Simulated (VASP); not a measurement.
# Ca in VASP: single point with PBE

Aim: the single point of Ca with PBE.

Everything below comes from runs of VASP 6.6.1. Logs are shortened: lines on timing, memory, paths and dates and some standing lists are left out, and cuts for length are marked.

### Step 1. The cell of the first run

The cell holds a slab with vacuum, 4 atoms: a = 3.846 Å, b = 3.846 Å, c = 27.550 Å, α = 90.00°, β = 90.00°, γ = 66.25°.

### Step 2. Single point, PBE

Contents of INCAR:

```
PREC = Accurate
ENCUT = 400
EDIFF = 1E-6
ISMEAR = 0
SIGMA = 0.1
LREAL = False
LASPH = True
NELM = 120
ALGO = Normal
ISIF = 2
LWAVE = False
LCHARG = True
LDIPOL = True
IDIPOL = 3
DIPOL = 0.5 0.5 0.498
GGA = PE
LELF = True
LVHAR = True
LVACPOTAV = True
NBANDS = 28
GGA_COMPAT = False
NELMDL = -8
```

Contents of KPOINTS:

```
regular mesh
0
Gamma
  7 7 1
```

Contents of POSCAR:

```
Ca
1.0
    3.8460739627     -0.0000000012      0.0000000000
    1.5490424200      3.5203341471      0.0000000000
    0.0000000000      0.0000000000     27.5497228951
Ca
4
Direct
    0.1354587200      0.1354587200      0.3266820517
    0.5590978700      0.5590978700      0.4422273506
    0.9449567312      0.9449567312      0.5568402934
    0.3279015510      0.3279015510      0.6682050935
```

Potentials or basis: VASP PAW PBE potentials, release 64 (Ca_sv).

Run with:

```sh
cat potpaw_PBE.64/Ca_sv/POTCAR > POTCAR
mpirun -np 1 vasp_std > vasp.out
```

OUTCAR:

```text
PREC = Accurate
   ENCUT = 400
   EDIFF = 1E-6
   ISMEAR = 0
   LREAL = False
   LASPH = True
   NELM = 120
   ISIF = 2
   GGA = PE
   NELMDL = -8

 ion  position               nearest neighbor table
   1  0.135  0.135  0.327-
   2  0.559  0.559  0.442-
   3  0.945  0.945  0.557-
   4  0.328  0.328  0.668-

  LATTYP: Found a base centered orthorhombic cell.
 ALAT       =     4.2034636223
 B/A-ratio  =     1.5325580344
 C/A-ratio  =     6.5540528884

  Lattice vectors:

 A1 = (  -1.5490424200,  -3.5203341471,   0.0000000000)
 A2 = (   3.8460739627,  -0.0000000012,   0.0000000000)
 A3 = (   0.0000000000,   0.0000000000,  27.5497228951)

Analysis of symmetry for initial positions (statically):
=====================================================================
 Subroutine PRICEL returns:
 Original cell was already a primitive cell.

 Routine SETGRP: Setting up the symmetry group for a
 base centered orthorhombic supercell.

 Subroutine GETGRP returns: Found  2 space group operations
 (whereof  2 operations were pure point group operations)
 out of a pool of  8 trial point group operations.

The static configuration has the point symmetry C_1h.

Analysis of symmetry for dynamics (positions and initial velocities):
=====================================================================
 Subroutine PRICEL returns:
 Original cell was already a primitive cell.

 Routine SETGRP: Setting up the symmetry group for a
 base centered orthorhombic supercell.

 Subroutine GETGRP returns: Found  2 space group operations
 (whereof  2 operations were pure point group operations)
 out of a pool of  8 trial point group operations.

The dynamic configuration has the point symmetry C_1h.

 Subroutine INISYM returns: Found  2 space group operations
 (whereof  2 operations are pure point group operations),
 and found     1 'primitive' translations

----------------------------------------------------------------------------------------

                                     Primitive cell

  volume of cell :     373.0085

  direct lattice vectors                    reciprocal lattice vectors
     3.846073963 -0.000000001  0.000000000     0.260005400 -0.114409422  0.000000000
     1.549042420  3.520334147  0.000000000     0.000000000  0.284063943  0.000000000
     0.000000000  0.000000000 27.549722895     0.000000000  0.000000000  0.036298006

  length of vectors
     3.846073963  3.846073963 27.549722895     0.284063943  0.284063943  0.036298006

  position of ions in fractional coordinates (direct lattice)
     0.135458720  0.135458720  0.326682052
     0.559097870  0.559097870  0.442227351
     0.944956731  0.944956731  0.556840293
     0.327901551  0.327901551  0.668205093

  ion indices of the primitive-cell ions
   primitive index   ion index
                 1           1
                 2           2
                 3           3
                 4           4

----------------------------------------------------------------------------------------

 KPOINTS: regular mesh

Automatic generation of k-mesh.
 Grid dimensions read from file:
 generate k-points for:    7    7    1

 Generating k-lattice:

  Cartesian coordinates                     Fractional coordinates (reciprocal lattice)
     0.037143629 -0.016344203  0.000000000     0.142857143 -0.000000000  0.000000000
     0.000000000  0.040580563  0.000000000     0.000000000  0.142857143  0.000000000
     0.000000000  0.000000000  0.036298006     0.000000000  0.000000000  1.000000000

  Length of vectors
     0.040580563  0.040580563  0.036298006

  Shift w.r.t. Gamma in fractional coordinates (k-lattice)
     0.000000000  0.000000000  0.000000000

 Subroutine IBZKPT returns following result:
 ===========================================

 Found     16 irreducible k-points:

 Following reciprocal coordinates:
            Coordinates               Weight
  0.000000  0.000000  0.000000      1.000000
  0.142857  0.000000  0.000000      4.000000
  0.285714  0.000000  0.000000      4.000000
  0.428571 -0.000000  0.000000      4.000000
  0.142857  0.142857  0.000000      2.000000
  0.285714  0.142857  0.000000      4.000000
[... 8 lines left out ...]
  0.428571  0.428571  0.000000      2.000000
 -0.428571  0.428571  0.000000      2.000000
   k-points           NKPTS =     16   k-points in BZ     NKDIM =     16   number of bands    NBANDS=     28
   number of dos      NEDOS =    301   number of ions     NIONS =      4
   total plane-waves  NPLWV = 141120
   dimension x,y,z NGX =    28 NGY =   28 NGZ =  180
   dimension x,y,z NGXF=    56 NGYF=   56 NGZF=  360
   ions per type =               4
   NGX,Y,Z   is equivalent  to a cutoff of  12.10, 12.10, 10.86 a.u.
   NGXF,Y,Z  is equivalent  to a cutoff of  24.21, 24.21, 21.72 a.u.
 SYSTEM =  unknown system
   PREC   = accura    normal or accurate (medium, high low for compatibility)
   ISTART =      0    job   : 0-new  1-cont  2-samecut
   ICHARG =      2    charge: 1-file 2-atom 10-const
   ISPIN  =      1    spin polarized calculation?
   LNONCOLLINEAR =      F non collinear calculations
   LSORBIT =      F    spin-orbit coupling
   LASPH  =      T    aspherical Exc in radial PAW
   ENCUT  =  400.0 eV  29.40 Ry    5.42 a.u.   6.27  6.27 44.93*2*pi/ulx,y,z
   NELM   =    120;   NELMIN=  2; NELMDL= -8     # of ELM steps
   EDIFF  = 0.1E-05   stopping-criterion for ELM
   LREAL  =      F    real-space projection
   EDIFFG = 0.1E-04   stopping-criterion for IOM
   NSW    =      0    number of steps for IOM
   IBRION =     -1    ionic relax: 0-MD 1-quasi-New 2-CG
   NFREE  =      0    steps in history (QN), initial steepest desc. (CG)
   ISIF   =      2    stress and relaxation
   ISYM   =      2    0-nonsym 1-usesym 2-fastsym
   POTIM  = 0.5000    time-step for ionic-motion
   TEBEG  =    0.0;   TEEND  =   0.0 temperature during run
   PSTRESS=    0.0 pullay stress
   NELECT =      40.0000    total number of electrons
   NUPDOWN=      -1.0000    fix difference up-down
   EMIN   =  10.00;   EMAX   =-10.00  energy-range for DOS
   EFERMI =   0.00;   METHOD = LEGACY
   ISMEAR =     0;   SIGMA  =   0.10  broadening in eV -4-tet -1-fermi 0-gaus
   EFERMI_NEDOS =   21; number of points for ismear=-14 and -15
   IALGO  =     38    algorithm
   IMIX   =      4    mixing-type and parameters
     AMIX     =   0.40;   BMIX     =  1.00
     AMIX_MAG =   1.60;   BMIX_MAG =  1.00
  volume/ion in A,a.u.               =      93.25       629.30
  Fermi-wavevector in a.u.,A,eV,Ry     =   0.777777  1.469786  8.230674  0.604937
  Thomas-Fermi vector in A             =   1.880535
   LORBIT       =      0    0 simple, 1 ext, 2 COOP (PROOUT), +10 PAW based schemes
   GGA     = PE    functional components
   LHFCALC =     F    Hartree Fock is set to
   AEXX    =    0.0000 exact exchange contribution
   IVDW    =     0    specifies the selected vdW correction
   LEPSILON=     F    determine dielectric tensor
   LRPA    =     F    only Hartree local field effects (RPA)
 non-spin polarized calculation
 Gauss-broadening in eV      SIGMA  =   0.10
  energy-cutoff  :      400.00
  volume of cell :      373.01
 maximum number of plane-waves:      6813
 NGX is ok and might be reduce to    28

 dipolmoment           0.000000      0.000000      0.001318 electrons x Angstroem

 number of electron      40.0000004 magnetization

 dipolmoment           0.000000      0.000000     -0.002552 electrons x Angstroem

 Free energy of the ion-electron system (eV)
  ---------------------------------------------------
  ext. energy  EPLUGINS =         0.00000000
  ---------------------------------------------------
  free energy    TOTEN  =        -6.90394722 eV

  energy without entropy =       -6.86317290  energy(sigma->0) =       -6.88356006

 E-fermi :  -0.5698     XC(G=0):  -4.1382

 val. band max:       -0.5713988123   @ k =   0.1429   0.0000   0.0000
 cond. band min:      -0.5686544236   @ k =   0.1429   0.1429   0.0000
 fundamental gap:      0.0027443886
 Fermi energy:        -0.5697777340

 k-point     1 :       0.0000    0.0000    0.0000
  band No.  band energies     occupation
      1     -43.0954      2.00000
      2     -43.0446      2.00000
      3     -42.6925      2.00000
      4     -42.6413      2.00000
      5     -24.1324      2.00000
      6     -24.0893      2.00000
[... 20 lines left out ...]
     27       1.3482      0.00000
     28       1.4558      0.00000

 k-point     2 :       0.1429    0.0000    0.0000
  band No.  band energies     occupation
      1     -43.0940      2.00000
      2     -43.0433      2.00000
      3     -42.6911      2.00000
      4     -42.6400      2.00000
      5     -24.1301      2.00000
      6     -24.0868      2.00000
[... 20 lines left out ...]
     27       1.1718      0.00000
     28       1.3737      0.00000

 k-point     3 :       0.2857    0.0000    0.0000
  band No.  band energies     occupation
      1     -43.0910      2.00000
      2     -43.0403      2.00000
      3     -42.6880      2.00000
      4     -42.6371      2.00000
      5     -24.1249      2.00000
      6     -24.0814      2.00000
[... 20 lines left out ...]
     27       0.8464      0.00000
     28       1.3221      0.00000

 k-point     4 :       0.4286   -0.0000    0.0000
  band No.  band energies     occupation
      1     -43.0887      2.00000
      2     -43.0379      2.00000
      3     -42.6855      2.00000
      4     -42.6347      2.00000
      5     -24.1209      2.00000
      6     -24.0838      2.00000
[... 330 lines left out ...]
     27       0.5090      0.00000
     28       0.8323      0.00000

 k-point    15 :       0.4286    0.4286    0.0000
  band No.  band energies     occupation
      1     -43.0850      2.00000
      2     -43.0342      2.00000
      3     -42.6818      2.00000
      4     -42.6309      2.00000
      5     -24.1162      2.00000
      6     -24.0947      2.00000
[... 20 lines left out ...]
     27       1.1528      0.00000
     28       1.3761      0.00000

 k-point    16 :      -0.4286    0.4286    0.0000
  band No.  band energies     occupation
      1     -43.0847      2.00000
      2     -43.0339      2.00000
      3     -42.6815      2.00000
      4     -42.6306      2.00000
      5     -24.1155      2.00000
      6     -24.0941      2.00000
[... 20 lines left out ...]
     27       0.7769      0.00000
     28       1.1323      0.00000

------------------------ aborting loop because EDIFF is reached ----------------------------------------

  FORCE on cell =-STRESS in cart. coord.  units (eV):
  Direction    XX          YY          ZZ          XY          YZ          ZX
  --------------------------------------------------------------------------------------
  -------------------------------------------------------------------------------------
  Total       -0.1456779     -0.5236242     -0.3488298      0.4294580     -0.0224110     -0.0343462
  in kB       -0.6257278     -2.2491143     -1.4983227      1.8446438     -0.0962616     -0.1475266
  external PRESSURE =      -1.4577216 kB  Pullay stress =       0.0000000 kB

 VOLUME and BASIS-vectors are now :
 -----------------------------------------------------------------------------
  energy-cutoff  :      400.00
  volume of cell :      373.01
      direct lattice vectors                 reciprocal lattice vectors
     3.846073963 -0.000000001  0.000000000     0.260005400 -0.114409422  0.000000000
     1.549042420  3.520334147  0.000000000     0.000000000  0.284063943  0.000000000
     0.000000000  0.000000000 27.549722895     0.000000000  0.000000000  0.036298006

 POSITION                                       TOTAL-FORCE (eV/Angst)
 -----------------------------------------------------------------------------------
      0.73082      0.47686      9.00000         0.013707      0.008944      0.106288
      3.01640      1.96821     12.18324        -0.011742     -0.007662     -0.110754
      5.09815      3.32656     15.34080        -0.006977     -0.004552     -0.000153
      1.76907      1.15432     18.40887         0.005012      0.003270      0.004619
 -----------------------------------------------------------------------------------
    total drift:                                0.000231      0.000151      0.000173

  FREE ENERGIE OF THE ION-ELECTRON SYSTEM (eV)
  ---------------------------------------------------
  free  energy   TOTEN  =        -6.9039472200 eV

  energy  without entropy=       -6.8631729045  energy(sigma->0) =       -6.88356006

 vacuum level on the upper side and lower side of the slab         2.335         2.369
```

Wall time 4.4 min (1 thread of Intel Xeon (Emerald Rapids), shared host); peak memory 0.39 GiB.

What came out:

```
Free energy            : -6.9039 eV
Largest force          : 0.112 eV/Å
Band gap on the k mesh : zero (bands 20 and 21 overlap by 0.23 eV)
```

Forces on the atoms (eV/Å):
```
Ca   0.014  0.009  0.106
Ca  -0.012 -0.008 -0.111
Ca  -0.007 -0.005  0.000
Ca   0.005  0.003  0.005
```

Levels at points of the mesh, in eV from the Fermi level:
```
           k point  band 16  band 17  band 18  band 19  band 20  band 21  band 22  band 23  band 24  band 25
(0.00, 0.00, 0.00)   -23.00    -3.91    -3.40    -2.57    -1.59    -0.07     0.38     0.89     1.51     1.57
```
